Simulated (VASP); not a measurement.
The system is Mg3Sb2.

```
CELL_PARAMETERS angstrom
4.50432 0.00000 0.00000
-2.25216 3.90086 0.00000
0.00000 0.00000 7.12120
ATOMIC_POSITIONS crystal
Sb 0.66667 0.33333 0.76500
Sb 0.33333 0.66667 0.23500
Mg 0.00000 0.00000 0.00000
Mg 0.66667 0.33333 0.37000
Mg 0.33333 0.66667 0.63000
```

```yaml
Program: VASP 6.6.1
Task: relaxation of cell and atoms
Functional: PBE
Potentials_or_basis: VASP PAW PBE potentials, release 64 (Sb, Mg)
Cutoff: 650 eV
k_mesh: 7 × 7 × 4
Occupations: gaussian, width 0.03 eV
Spin: no spin polarisation
```

At the start: pressure 3.7 GPa; volume 25.02 Å³/atom.

Question: How do energy, volume and symmetry change on relaxing?

Answer: Over 13 steps the energy falls by 26.4 meV/atom and the volume is 26.61 Å³/atom (+6.3 %); space group P-3m1 (No. 164, to 0.1 Å) before and after.

The path:
| step | energy change (eV) | largest force (eV/Å) | pressure (GPa) | volume (Å³) |
| --- | --- | --- | --- | --- |
| 1 | 0.0000 | 0.6875 | 3.68 | 125.12 |
| 2 | -0.1201 | 0.1614 | -0.65 | 135.81 |
| 3 | -0.1221 | 0.2146 | -0.22 | 134.49 |
| 4 | -0.1268 | 0.1559 | -0.13 | 134.00 |
| 5 | -0.1312 | 0.0222 | 0.10 | 132.90 |
| 6 | -0.1320 | 0.0074 | -0.04 | 133.21 |
| 7 | -0.1320 | 0.0075 | -0.06 | 133.26 |
| 8 | -0.1321 | 0.0006 | 0.02 | 133.00 |
| 9 | -0.1321 | 0.0022 | 0.00 | 133.06 |
| 10 | -0.1321 | 0.0023 | 0.00 | 133.06 |
| 11 | -0.1321 | 0.0014 | 0.00 | 133.07 |
| 12 | -0.1322 | 0.0014 | 0.00 | 133.07 |
| 13 | -0.1322 | 0.0014 | 0.00 | 133.07 |

Final structure:
```
Sb Mg
1.0
     4.59758    0.00000    0.00000
    -2.29879    3.98162    0.00000
     0.00000    0.00000    7.26923
Sb Mg
2 3
Direct
  0.66667 0.33333 0.77466
  0.33333 0.66667 0.22534
  0.00000 0.00000 0.00000
  0.66667 0.33333 0.36788
  0.33333 0.66667 0.63212
```

Time and hardware: the PBE cell relaxation behind this (5 atoms in its input) took 7.8 min on one MPI rank of Intel Xeon Platinum 8375C (Ice Lake). Launch command: `mpirun -np 1 vasp_std > vasp.out`. The host was shared with other jobs.
